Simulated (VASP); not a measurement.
A run of VASP 6.6.1 is set up as follows.

Contents of INCAR:

```
ALGO     = Normal         # electronic algorithm
EDIFF    = 1E-6           # SCF threshold, eV
ENCUT    = 520            # plane-wave cutoff, eV
GGA      = PE             # functional
ISIF     = 2              # what is computed and relaxed
ISMEAR   = -1             # smearing method
LASPH    = T              # aspherical terms in the spheres
LCHARG   = T              # write CHGCAR
LELF     = T              # ELF
LREAL    = F              # projectors in reciprocal space
LVHAR    = T            
LWAVE    = F              # write WAVECAR
NBANDS   = 21             # bands
NELM     = 60             # most SCF steps
PREC     = Accurate       # precision mode
SIGMA    = 0.1            # smearing width, eV
```

The input KPOINTS:

```
k-points
0
Gamma
  17 17 9
```

POSCAR

```
Pb
1.0
    3.5541969963      0.0000000000      0.0000000000
   -1.7770984982      3.0780248888      0.0000000000
    0.0000000000      0.0000000000      5.8279283018
Pb
2
Direct
    0.3333333333      0.6666666667      0.2500000000
    0.6666666667      0.3333333333      0.7500000000
```

Potentials or basis: VASP PAW PBE potentials, release 64 (Pb_d).

Launch:

```bash
$ cat potpaw_PBE.64/Pb_d/POTCAR > POTCAR
$ mpirun -np 1 vasp_std > vasp.out
```

(1) What does it give for the band gap on the k mesh?

(2) Estimate the pressure.

Results:

(1) zero (bands 14 and 15 overlap by 7.10 eV).

(2) 0.0 GPa.

Caveat: spin-orbit coupling is left out, which moves the levels of the heavy elements.

Run time: the PBE single point behind this (2 atoms in its input) took 94 s of wall time on one MPI rank of Intel Xeon Platinum 8488C (Sapphire Rapids). The host was shared with other jobs, which can slow a run.
